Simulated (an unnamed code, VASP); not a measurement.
# Two plane-wave programs on Rh

The input INCAR:

```
SYSTEM = Rh
PREC = Accurate ; ENCUT = 600
EDIFF = 1E-7 ; ISMEAR = -1
SIGMA = 0.1 ; LREAL = .FALSE.
LASPH = .TRUE. ; NELM = 80
ALGO = Normal ; ISIF = 3
LWAVE = .FALSE. ; LCHARG = .FALSE.
GGA = RP ; IBRION = 2
NSW = 80 ; EDIFFG = -0.01
```

Contents of KPOINTS:

```
regular mesh
0
G
  10 10 10
  0 0 0
```

POSCAR

```
Rh
1.0
    0.0000000000      2.6478639740      2.6478639740
    2.6478639740      0.0000000000      2.6478639740
    2.6478639740      2.6478639740      0.0000000000
Rh
2
Direct
    0.1250000000      0.1250000000      0.1250000000
    0.8750000000      0.8750000000      0.8750000000
```

Input for the unnamed code:

```yaml
crystal:
  lattice:
    - [0.0, 2.647863974, 2.647863974]
    - [2.647863974, 0.0, 2.647863974]
    - [2.647863974, 2.647863974, 0.0]
  atoms:
    - { symbol: Rh, position: [0.125, 0.125, 0.125] }
    - { symbol: Rh, position: [0.875, 0.875, 0.875] }
hamiltonian:
  xc: rpbe
  pseudopotentials:
    kind: paw
    paw:
      Rh: "pseudopotentials/Rh.paw"
basis:
  ecutwfc: 420
  fft_grid_basis: typed
kpoints:
  mp_grid: { grid: [10, 10, 10], shift: [0, 0, 0] }
magnetization:
  spin_polarized: false
scf:
  occupations: { method: fermi_dirac, width: 0.1 }
relax:
  max_steps: 60
  f_tol: 0.01
  cell: {}
```

Alike in both runs: task relaxation of cell and atoms; functional RPBE; k mesh 10 × 10 × 10; occupations fermi-dirac, width 0.1 eV; no spin polarisation.

|  | VASP | unnamed code |
| --- | --- | --- |
| version | VASP 6.6.1 | unnamed code |
| potentials or method | VASP PAW PBE potentials, release 64 (Rh_pv), cutoff 600 eV | plane waves (420 eV) with PAW, scalar-relativistic |
| valence electrons in the cell | 30 | 34 |

|  | VASP | unnamed code | unnamed code less VASP |
| --- | --- | --- | --- |
| relaxed volume (Å³/atom) | 21.52 | 21.52 | 0.000 |
| relaxed cell length with the largest relative difference (Å) | 3.933 | 3.933 | 0.0000 |

VASP's potentials were made for PBE, not for RPBE. VASP's potentials hold 30 valence electrons a cell and the unnamed code's 34, so a difference there can come from the potentials and not from the codes.

Noted on VASP's run: the volume moved by over 15 %.

Cost of the runs:

|  | unnamed code | VASP |
| --- | --- | --- |
| wall time | 6.3 s | not given |
| run on | 2 threads | 1 core |
| processor | Arm Neoverse V1 | Intel Xeon 8259CL |
| launch command | not recorded | `mpirun -np 1 vasp_std > vasp.out` |

Each time is that of a single run on a host shared with other jobs, which can slow it. The unnamed code's time covers its whole relaxation, of 7 steps. The unnamed code was a development build. These times show the scale of the cost.
